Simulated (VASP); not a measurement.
# PtSe (F-43m) in VASP: single point with PBE+U

Aim: the single point of PtSe with PBE+U.

All numbers are computed with VASP 6.6.1; they aren't measurements. Logs are shortened: lines on timing, memory, paths and dates and some standing lists are left out, and cuts for length are marked.

## (1) The cell of the first run

Symmetry: F-43m, No. 216, cubic system. Conventional cell: a = 6.075 Å, b = 6.075 Å, c = 6.075 Å, α = 90.00°, β = 90.00°, γ = 90.00°. Within 3.5 Å of Pt (site symmetry -43m) lie 4 Se at 2.63 Å. Se (site symmetry -43m) has 4 Pt at 2.63 Å within 3.5 Å.

## (2) Single point, PBE+U, collinear spin

Input file INCAR:

```
SYSTEM = PtSe
ALGO = All
EDIFF = 1E-6
ENCUT = 500
GGA = PE
GGA_COMPAT = .FALSE.
ISEARCH = 1
ISIF = 2
ISMEAR = 0
ISPIN = 2
KPAR = 4
LASPH = .TRUE.
LCHARG = .FALSE.
LDAU = .TRUE.
LDAUJ = 0.9 0
LDAUL = 2 -1
LDAUPRINT = 1
LDAUTYPE = 1
LDAUU = 7 0
LMAXMIX = 4
LORBIT = 11
LREAL = .FALSE.
LWAVE = .FALSE.
MAGMOM = 0.1 0.05
NBANDS = 19
NELM = 300
PREC = Accurate
SIGMA = 0.05
```

Input file KPOINTS:

```
k-points
0
G
  5 5 5
  0 0 0
```

Input file POSCAR:

```
PtSe
1.0
    0.0000000000      3.0374472300      3.0374472300
    3.0374472300      0.0000000000      3.0374472300
    3.0374472300      3.0374472300      0.0000000000
Pt Se
1 1
Direct
    0.0000000000      0.0000000000      0.0000000000
    0.2500000000      0.2500000000      0.2500000000
```

Potentials or basis: VASP PAW PBE potentials, release 64 (Pt, Se).

On the command line:

```sh
cat potpaw_PBE.64/Pt/POTCAR potpaw_PBE.64/Se/POTCAR > POTCAR
mpirun -np 4 vasp_std > vasp.out
```

OUTCAR:

```text
SYSTEM = PtSe
   EDIFF = 1E-6
   ENCUT = 500
   GGA = PE
   ISIF = 2
   ISMEAR = 0
   ISPIN = 2
   LASPH = .TRUE.
   LORBIT = 11
   LREAL = .FALSE.
   NELM = 300
   PREC = Accurate

 ion  position               nearest neighbor table
   1  0.000  0.000  0.000-   2 2.63   2 2.63   2 2.63   2 2.63
   2  0.250  0.250  0.250-   1 2.63   1 2.63   1 2.63   1 2.63

  LATTYP: Found a face centered cubic cell.
 ALAT       =     6.0748944600

  Lattice vectors:

 A1 = (   0.0000000000,   3.0374472300,   3.0374472300)
 A2 = (   3.0374472300,   0.0000000000,   3.0374472300)
 A3 = (   3.0374472300,   3.0374472300,   0.0000000000)

Analysis of symmetry for initial positions (statically):
=====================================================================
 Subroutine PRICEL returns:
 Original cell was already a primitive cell.

 Routine SETGRP: Setting up the symmetry group for a
 face centered cubic supercell.

 Subroutine GETGRP returns: Found 24 space group operations
 (whereof 24 operations were pure point group operations)
 out of a pool of 48 trial point group operations.

The static configuration has the point symmetry T_d .

Analysis of symmetry for dynamics (positions and initial velocities):
=====================================================================
 Subroutine PRICEL returns:
 Original cell was already a primitive cell.

 Routine SETGRP: Setting up the symmetry group for a
 face centered cubic supercell.

 Subroutine GETGRP returns: Found 24 space group operations
 (whereof 24 operations were pure point group operations)
 out of a pool of 48 trial point group operations.

The dynamic configuration has the point symmetry T_d .

Analysis of structural, dynamic, and magnetic symmetry:
=====================================================================
 Subroutine PRICEL returns:
 Original cell was already a primitive cell.

 Routine SETGRP: Setting up the symmetry group for a
 face centered cubic supercell.

 Subroutine GETGRP returns: Found 24 space group operations
 (whereof 24 operations were pure point group operations)
 out of a pool of 48 trial point group operations.

The overall configuration has the point symmetry T_d .

 Subroutine INISYM returns: Found 24 space group operations
 (whereof 24 operations are pure point group operations),
 and found     1 'primitive' translations

----------------------------------------------------------------------------------------

                                     Primitive cell

  volume of cell :      56.0475

  direct lattice vectors                    reciprocal lattice vectors
     0.000000000  3.037447230  3.037447230    -0.164611913  0.164611913  0.164611913
     3.037447230  0.000000000  3.037447230     0.164611913 -0.164611913  0.164611913
     3.037447230  3.037447230  0.000000000     0.164611913  0.164611913 -0.164611913

  length of vectors
     4.295599068  4.295599068  4.295599068     0.285116197  0.285116197  0.285116197

  position of ions in fractional coordinates (direct lattice)
     0.000000000  0.000000000  0.000000000
     0.250000000  0.250000000  0.250000000

  ion indices of the primitive-cell ions
   primitive index   ion index
                 1           1
                 2           2

----------------------------------------------------------------------------------------

 KPOINTS: k-points

Automatic generation of k-mesh.
 Grid dimensions read from file:
 generate k-points for:    5    5    5
[... 56 lines left out ...]
   ISYM   =      2    0-nonsym 1-usesym 2-fastsym
   POTIM  = 0.5000    time-step for ionic-motion
   TEBEG  =    0.0;   TEEND  =   0.0 temperature during run
   PSTRESS=    0.0 pullay stress
   NELECT =      16.0000    total number of electrons
   NUPDOWN=      -1.0000    fix difference up-down
   EMIN   =  10.00;   EMAX   =-10.00  energy-range for DOS
   EFERMI =   0.00;   METHOD = LEGACY
   ISMEAR =     0;   SIGMA  =   0.05  broadening in eV -4-tet -1-fermi 0-gaus
   EFERMI_NEDOS =   21; number of points for ismear=-14 and -15
   IALGO  =     58    algorithm
   IMIX   =      4    mixing-type and parameters
     AMIX     =   0.40;   BMIX     =  1.00
     AMIX_MAG =   1.60;   BMIX_MAG =  1.00
  volume/ion in A,a.u.               =      28.02       189.11
  Fermi-wavevector in a.u.,A,eV,Ry     =   1.077944  2.037018 15.809462  1.161963
  Thomas-Fermi vector in A             =   2.213869
   LORBIT       =     11    0 simple, 1 ext, 2 COOP (PROOUT), +10 PAW based schemes
 LDA+U is selected, type is set to LDAUTYPE =  1
   angular momentum for each species LDAUL =     2   -1
   U (eV)           for each species LDAUU =   7.0  0.0
   J (eV)           for each species LDAUJ =   0.9  0.0
   GGA     = PE    functional components
   LHFCALC =     F    Hartree Fock is set to
   AEXX    =    0.0000 exact exchange contribution
   IVDW    =     0    specifies the selected vdW correction
   LEPSILON=     F    determine dielectric tensor
   LRPA    =     F    only Hartree local field effects (RPA)
 spin polarized calculation
 Gauss-broadening in eV      SIGMA  =   0.05
  energy-cutoff  :      500.00
  volume of cell :       56.05
 maximum number of plane-waves:      1440
   NGX = 15   NGY = 15   NGZ = 15

atom =   1  type =  1  l = 2

 onsite density matrix

spin component  1

  0.9087  0.0000 -0.0000 -0.0000 -0.0000
  0.0000  0.9087  0.0000 -0.0000 -0.0000
 -0.0000  0.0000  0.9388 -0.0000  0.0000
 -0.0000 -0.0000 -0.0000  0.9087  0.0000
 -0.0000 -0.0000  0.0000  0.0000  0.9388

spin component  2

  0.7535  0.0000 -0.0000 -0.0000 -0.0000
  0.0000  0.7535  0.0000 -0.0000 -0.0000
 -0.0000  0.0000  0.9146 -0.0000  0.0000
 -0.0000 -0.0000 -0.0000  0.7535  0.0000
 -0.0000 -0.0000  0.0000  0.0000  0.9146

 occupancies and eigenvectors

  o =  0.7535  v =  0.0000  0.0000  0.0000  0.0000  0.0000  0.0000 -0.0498  0.0000 -0.9988  0.0000      0.0000  0.0000  0.0000  0.0000  0.0000  0.0000  0.0000  0.0000  0.0000  0.0000
  o =  0.7535  v =  0.0000  0.0000  0.0000  0.0000  0.0000  1.0000  0.0000  0.0000  0.0000  0.0000      0.0000  0.0000  0.0000  0.0000  0.0000  0.0000  0.0000  0.0000  0.0000  0.0000
  o =  0.7535  v =  0.0000  0.0000  0.0000  0.0000  0.0000  0.0000 -0.9988 -0.0000  0.0498 -0.0000      0.0000  0.0000  0.0000  0.0000  0.0000  0.0000  0.0000  0.0000  0.0000  0.0000
  o =  0.9087  v =  0.0000  0.1191  0.0000 -0.9929  0.0000  0.0000  0.0000  0.0000  0.0000  0.0000      0.0000  0.0000  0.0000  0.0000  0.0000  0.0000  0.0000  0.0000  0.0000  0.0000
  o =  0.9087  v =  1.0000  0.0000  0.0000  0.0000  0.0000  0.0000  0.0000  0.0000  0.0000  0.0000      0.0000  0.0000  0.0000  0.0000  0.0000  0.0000  0.0000  0.0000  0.0000  0.0000
  o =  0.9087  v =  0.0000  0.9929 -0.0000  0.1191 -0.0000  0.0000  0.0000  0.0000  0.0000  0.0000      0.0000  0.0000  0.0000  0.0000  0.0000  0.0000  0.0000  0.0000  0.0000  0.0000
  o =  0.9146  v =  0.0000  0.0000  0.0000  0.0000  0.0000  0.0000  0.0000 -0.9911 -0.0000  0.1334      0.0000  0.0000  0.0000  0.0000  0.0000  0.0000  0.0000  0.0000  0.0000  0.0000
  o =  0.9146  v =  0.0000  0.0000  0.0000  0.0000  0.0000  0.0000  0.0000 -0.1334 -0.0000 -0.9911      0.0000  0.0000  0.0000  0.0000  0.0000  0.0000  0.0000  0.0000  0.0000  0.0000
  o =  0.9388  v =  0.0000  0.0000  0.9378  0.0000  0.3471  0.0000  0.0000  0.0000  0.0000  0.0000      0.0000  0.0000  0.0000  0.0000  0.0000  0.0000  0.0000  0.0000  0.0000  0.0000
  o =  0.9388  v =  0.0000  0.0000 -0.3471 -0.0000  0.9378  0.0000  0.0000  0.0000  0.0000  0.0000      0.0000  0.0000  0.0000  0.0000  0.0000  0.0000  0.0000  0.0000  0.0000  0.0000

 number of electron      16.0000002 magnetization       0.8793818

 Free energy of the ion-electron system (eV)
  ---------------------------------------------------
  ext. energy  EPLUGINS =         0.00000000
  ---------------------------------------------------
  free energy    TOTEN  =        -5.06285594 eV

  energy without entropy =       -5.05953406  energy(sigma->0) =       -5.06119500

 E-fermi :   2.4003     XC(G=0):  -9.0207

 val. band max:        2.3965822672   @ k =  -0.4000   0.2000   0.0000
 cond. band min:       2.4611326864   @ k =  -0.4000   0.4000   0.2000
 fundamental gap:      0.0645504191
 Fermi energy:         2.4002731280

 spin component 1

 k-point     1 :       0.0000    0.0000    0.0000
  band No.  band energies     occupation
      1     -10.8678      1.00000
      2      -2.6167      1.00000
      3      -2.6167      1.00000
      4      -2.6167      1.00000
      5      -0.9208      1.00000
      6      -0.9208      1.00000
[... 196 lines left out ...]
      5      -0.9425      1.00000
      6      -0.7703      1.00000
[... 11 lines left out ...]
     18      18.0078      0.00000
     19      19.1933      0.00000
 Fermi energy:         2.4002731280

 spin component 2

 k-point     1 :       0.0000    0.0000    0.0000
  band No.  band energies     occupation
      1     -10.6120      1.00000
      2      -1.6641      1.00000
      3      -1.6641      1.00000
      4      -1.6641      1.00000
      5      -0.6703      1.00000
      6      -0.6702      1.00000
[... 197 lines left out ...]
      6      -0.1501      1.00000
[... 11 lines left out ...]
     18      18.2170      0.00000
     19      19.3888      0.00000

------------------------ aborting loop because EDIFF is reached ----------------------------------------

  FORCE on cell =-STRESS in cart. coord.  units (eV):
  Direction    XX          YY          ZZ          XY          YZ          ZX
  --------------------------------------------------------------------------------------
  -------------------------------------------------------------------------------------
  Total       -4.2226156     -4.2226156     -4.2226156      0.0000000      0.0000000      0.0000000
  in kB     -120.7079589   -120.7079589   -120.7079589      0.0000000      0.0000000      0.0000000
  external PRESSURE =    -120.7079589 kB  Pullay stress =       0.0000000 kB

 VOLUME and BASIS-vectors are now :
 -----------------------------------------------------------------------------
  energy-cutoff  :      500.00
  volume of cell :       56.05
      direct lattice vectors                 reciprocal lattice vectors
     0.000000000  3.037447230  3.037447230    -0.164611913  0.164611913  0.164611913
     3.037447230  0.000000000  3.037447230     0.164611913 -0.164611913  0.164611913
     3.037447230  3.037447230  0.000000000     0.164611913  0.164611913 -0.164611913

 POSITION                                       TOTAL-FORCE (eV/Angst)
 -----------------------------------------------------------------------------------
      0.00000      0.00000      0.00000        -0.000000      0.000000     -0.000000
      1.51872      1.51872      1.51872         0.000000     -0.000000      0.000000
 -----------------------------------------------------------------------------------
    total drift:                               -0.000000     -0.000000     -0.000000

  FREE ENERGIE OF THE ION-ELECTRON SYSTEM (eV)
  ---------------------------------------------------
  free  energy   TOTEN  =        -5.0628559356 eV

  energy  without entropy=       -5.0595379457  energy(sigma->0) =       -5.06119694

 total charge

# of ion       s       p       d       tot
------------------------------------------
    1        0.503   0.287   8.631   9.422
    2        1.477   2.096   0.055   3.628
--------------------------------------------------
tot          1.981   2.383   8.686  13.050

 magnetization (x)

# of ion       s       p       d       tot
------------------------------------------
    1        0.018   0.038   0.511   0.566
    2        0.015   0.187   0.001   0.203
--------------------------------------------------
tot          0.033   0.225   0.511   0.769
```

Wall time 28 s (4 MPI ranks of Intel Xeon 6975P-C (Granite Rapids), shared host); peak memory 0.2 GiB.

What came out:

```
Free energy                                           : -5.0629 eV
Pressure                                              : -12.1 GPa
Net moment                                            : 0.88 μB per cell
Site moments                                          : Pt +0.57; Se +0.20 μB
Valence electrons inside the program's atomic spheres : Pt 9.42; Se 3.63
```

Levels at points of the mesh, in eV from the Fermi level:
Spin up:
```
           k point  band 5  band 6  band 7  band 8  band 9  band 10  band 11  band 12
(0.00, 0.00, 0.00)   -3.32   -3.32    1.00    1.34    1.34     1.34     7.24     7.24
```
Spin down:
| k point | band 3 | band 4 | band 5 | band 6 | band 7 | band 8 | band 9 | band 10 | band 11 | band 12 |
| --- | --- | --- | --- | --- | --- | --- | --- | --- | --- | --- |
| (0.00, 0.00, 0.00) | -4.06 | -4.06 | -3.07 | -3.07 | 1.21 | 2.10 | 2.10 | 2.10 | 7.42 | 7.42 |

Eigenvalues of the final occupation matrices:
```
    site  spin  trace               eigenvalues
site 1 d     1   4.60  0.91 0.91 0.91 0.94 0.94
site 1 d     2   4.09  0.75 0.75 0.75 0.91 0.91
```

Caveat: the cell stands under tension; spin-orbit coupling is left out, which moves the levels of the heavy elements.
